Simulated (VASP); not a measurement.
## Hg: single point with PBEsol

The system is Hg.

```
CELL_PARAMETERS angstrom
-2.06969 2.02830 1.80226
2.06969 -2.02830 1.80226
2.06969 2.02830 -1.80226
ATOMIC_POSITIONS crystal
Hg 0.00000 0.00000 0.00000
```

This cell differs from its parent crystal: strain -0.0200 x Voigt [0, 1, 0, 0, 0, 0].

- Program: VASP 6.6.1
- Task: single point
- Functional: PBEsol
- Potentials or basis: VASP PAW PBE potentials, release 64 (Hg)
- Cutoff: 520 eV
- k mesh: 18 × 18 × 18
- Occupations: gaussian, width 0.15 eV
- Spin: no spin polarisation
- Dipole correction: no
- Further INCAR settings: ALGO = Fast; EDIFF = 1e-06; NBANDS = 12

* Pressure: -3.1 GPa
* Band gap on the k mesh: zero (bands 6 and 7 overlap by 1.99 eV)

Stress tensor (GPa, compression positive):
```
-3.24  0.00  0.00
 0.00 -3.16  0.00
 0.00  0.00 -3.03
```

Levels at points of the mesh, in eV from the Fermi level:
```tsv
k point	band 2	band 3	band 4	band 5	band 6	band 7	band 8	band 9	band 10	band 11
(0.00, 0.00, 0.00)	-6.46	-6.22	-6.20	-5.95	-5.68	12.08	12.08	14.27	14.60	14.96
(0.50, 0.00, 0.00)	-6.67	-5.81	-5.59	-5.38	-1.35	-0.25	7.59	8.50	11.59	12.87
(0.00, 0.50, 0.00)	-6.64	-5.86	-5.59	-5.40	-1.44	-0.31	7.84	8.80	11.91	13.12
(0.50, 0.50, 0.00)	-6.40	-6.01	-5.82	-5.42	-2.15	-0.70	9.59	10.83	14.12	14.79
(0.50, 0.50, 0.50)	-6.70	-5.50	-5.49	-5.42	1.29	2.81	3.15	5.57	8.15	10.13
```

It took 120 s on 1 thread of Intel(R) Xeon(R) 6975P-C (Granite Rapids) (shared host), peak memory 0.41 GiB.

Caveat: the cell differs from its parent crystal (strain -0.0200 x Voigt [0, 1, 0, 0, 0, 0]); the cell stands under tension; the PAW data sets were made with another functional, which shifts forces and pressure a little; spin-orbit coupling is left out, which moves the levels of the heavy elements.
